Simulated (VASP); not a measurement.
Runs of VASP 6.6.1 on CuCl. The structure is that of space group F-43m (No. 216), or close to it. The cells are those of the table. 

```tsv
level	U	cell	k mesh	cutoff (eV)	gap on the mesh (eV)	pressure (GPa)
r2SCAN	-	a = 3.825, b = 3.788, c = 3.788 Å, angles 59.3, 59.7, 59.7°, 2 atoms	12 × 12 × 12	660	0.94	(b)
r2SCAN	-	a = 3.874 Å, angles 60.0°, 2 atoms	12 × 12 × 12	660	(c)	-3.2
PBE	-	a = 3.788 Å, angles 60.0°, 2 atoms	12 × 12 × 12, shifted	600	0.72	(a)
PBEsol+U	Cu d U = 5.0 eV	a = 3.788 Å, angles 60.0°, 2 atoms	12 × 12 × 12	600	1.54	-1.6
```

Alike in all rows: task single point; potentials or basis VASP PAW PBE potentials, release 64 (Cu, Cl); no spin polarisation; smearing gaussian 0.05 eV.

Question: Estimate the missing entries.

Answer: (a) 2.2; (b) 0.1; (c) 0.82.

Caveats: the PAW data sets were made with another functional, which shifts forces and pressure a little (at least some runs); the cell stands under tension (at least some runs); a shifted mesh leaves out Γ, where band edges can lie (at least some runs).

A k mesh can miss the band edges.

Wall-clock times with 2 atoms in the input: PBEsol+U single point, 92 s; r2SCAN single point (2 runs), 3.5 to 15 min each; PBE single point, 59 min. They ran on one MPI rank of Intel Xeon 8259CL. Launch command: `mpirun -np 1 vasp_std > vasp.out`. The times give a sense of scale, and aren't a controlled comparison. The hosts were shared with other jobs.
